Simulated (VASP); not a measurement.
Crystal: TaAs3.

```xyz
4
Lattice="4.3630 0.0000 0.0000 0.0000 4.3630 0.0000 0.0000 0.0000 4.3630" Properties=species:S:1:pos:R:3 pbc="T T T"
Ta    0.0000    0.0000    0.0000
As    0.0000    2.1815    2.1815
As    2.1815    0.0000    2.1815
As    2.1815    2.1815    0.0000
```

The cell was generated, and may not be a known phase.

```yaml
Program: VASP 6.6.1
Task: relaxation of cell and atoms
Functional: PBE
Potentials_or_basis: VASP PAW PBE potentials, release 64 (Ta_pv, As)
Cutoff: 500 eV
k_mesh: 5 × 5 × 5
Occupations: gaussian, width 0.2 eV
Spin: no spin polarisation
```

At the start: pressure -10.6 GPa; volume 20.76 Å³/atom.

**Question.** How do energy, volume and symmetry change on relaxing?

**Answer.** Over 3 steps the energy falls by 91.7 meV/atom and the volume is 18.30 Å³/atom (-11.9 %); space group Pm-3m (No. 221, to 0.1 Å) before and after.

Step by step:
| step | energy change (eV) | largest force (eV/Å) | pressure (GPa) | volume (Å³) |
| --- | --- | --- | --- | --- |
| 1 | 0.0000 | 0.0000 | -10.59 | 83.05 |
| 2 | -0.2024 | 0.0000 | 10.22 | 67.63 |
| 3 | -0.3666 | 0.0000 | -0.09 | 73.21 |

Final structure:
```
CELL_PARAMETERS angstrom
4.18337 0.00000 0.00000
0.00000 4.18337 0.00000
0.00000 0.00000 4.18337
ATOMIC_POSITIONS crystal
Ta 0.00000 0.00000 0.00000
As 0.00000 0.50000 0.50000
As 0.50000 0.00000 0.50000
As 0.50000 0.50000 0.00000
```

Caveat: the highest band is partly filled, so the run has too few bands.

The PBE cell relaxation behind this (4 atoms in its input) needed 36 s of wall time on one MPI rank of Intel Xeon (Emerald Rapids). The command was `mpirun -np 1 vasp_std > vasp.out`. The host was shared, so the time is rough.
